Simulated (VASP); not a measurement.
**Al4H: single point with PBE**

System: Al4H, a slab with vacuum.

```
Al H
1.0
     2.85676    0.00000    0.00000
     0.00000    4.04007    0.00000
     0.00000    0.00000   19.74328
Al H
4 1
Direct
  0.50000 0.50000 0.20260
  0.00000 0.00000 0.27495
  0.50000 0.50000 0.34955
  0.00000 0.00000 0.41752
  0.33333 0.40000 0.43723
```

```json
{"Program": "VASP 6.6.1", "Task": "single point", "Functional": "PBE", "Potentials or basis": "VASP PAW PBE potentials, release 64 (Al, H)", "Cutoff": "400 eV", "k mesh": "9 × 7 × 1", "Occupations": "gaussian, width 0.1 eV", "Spin": "no spin polarisation"}
```

```json
{
 "Largest force": "0.393 eV/Å",
 "Band gap on the k mesh": "zero (an odd number of electrons rules out a gap without spin polarisation)"
}
```

Forces on the atoms (eV/Å):
```
Al  -0.037  0.070  0.213
Al   0.092  0.044 -0.232
Al  -0.156  0.211 -0.193
Al   0.293  0.018  0.210
H   -0.192 -0.344  0.001
```

Levels at points of the mesh, in eV from the Fermi level:
```
           k point  band 4  band 5  band 6  band 7  band 8  band 9
(0.00, 0.00, 0.00)   -2.45   -1.80   -1.28   -0.23    0.69    1.72
```

Wall time 3.2 min on 1 thread of Intel Xeon 8481C, on a shared host, peak memory 0.28 GiB.
